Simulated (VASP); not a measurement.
Input of a VASP 6.6.1 run:

INCAR

```
SYSTEM = Mg
  PREC = Accurate
  ENCUT = 520
  EDIFF = 1E-6
  ISMEAR = -1
  SIGMA = 0.08
  LREAL = .False.
  LASPH = .True.
  NELM = 80
  ALGO = Normal
  ISIF = 2
  LWAVE = .False.
  LCHARG = .False.
  GGA = PE
  NBANDS = 9
```

The input KPOINTS:

```
Automatic mesh
0
Gamma
  9 9 9
  0 0 0
```

Contents of POSCAR:

```
Mg
1.0
    0.0000000000      3.4275338026      3.4275338026
    3.4275338026      0.0000000000      3.4275338026
    3.4275338026      3.4275338026      0.0000000000
Mg
2
Direct
    0.0000000000      0.0000000000      0.0000000000
    0.2500000000      0.2500000000      0.2500000000
```

Potentials or basis: VASP PAW PBE potentials, release 64 (Mg).

Command:

```console
$ cat potpaw_PBE.64/Mg/POTCAR > POTCAR
$ mpirun -np 1 vasp_std > vasp.out
```

Problem. Predict the pressure.

Solution. 0.0 GPa.

Problem. Predict the band gap on the k mesh.

Solution. Zero (bands 2 and 3 overlap by 3.64 eV).

Run time: the PBE single point behind this (2 atoms in its input) took 17 s of wall time on one MPI rank of AMD EPYC 7R13 (Zen 3). The host was shared, so the time is rough.
